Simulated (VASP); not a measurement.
Input of a VASP 6.6.1 run:

Contents of INCAR:

```
SYSTEM = ZrH
PREC = Accurate
ENCUT = 400
EDIFF = 1E-8
ISMEAR = -1
SIGMA = 0.02
LREAL = .False.
LASPH = .True.
NELM = 120
ALGO = Normal
ISIF = 2
LWAVE = .False.
LCHARG = .False.
GGA = PS
LEFG = .True.
NBANDS = 21
GGA_COMPAT = .False.
```

Contents of KPOINTS:

```
regular mesh
0
Gamma
  9 9 6
  0 0 0
```

POSCAR

```
ZrH
1.0
    3.2427916985      0.0162139585      0.0162139585
    0.0162139585      3.2427916985      0.0162139585
    0.0247400000      0.0247400000      4.9480000000
Zr H
2 2
Direct
    0.0000000000      0.5000000000      0.0000000000
    0.5000000000      0.0000000000      0.5000000000
    0.0000000000      0.0000000000      0.7500000000
    0.0000000000      0.0000000000      0.2500000000
```

Potentials or basis: VASP PAW PBE potentials, release 64 (Zr_sv, H).

The run is started by

```bash
$ cat potpaw_PBE.64/Zr_sv/POTCAR potpaw_PBE.64/H/POTCAR > POTCAR
$ mpirun -np 1 vasp_std > vasp.out
```

(1) Predict the pressure.

(2) Predict the band gap on the k mesh.

(3) Estimate the largest force.

## Answers

(1) -2.9 GPa.

(2) zero (bands 13 and 14 overlap by 1.03 eV).

(3) 0.079 eV/Å.

Caveat: the cell differs from its parent crystal (equal xy, yz and zx shear strains of +1 %); without QUAD_EFG the Cq values of the log hold for a quadrupole moment of 1 mb, not for the nuclei; the PAW data sets were made with another functional, which shifts forces and pressure a little.

Cost: the VASP run behind this (4 atoms in its input) took 79 s of wall time on one MPI rank of Intel Xeon 8259CL. The host was shared with other jobs.
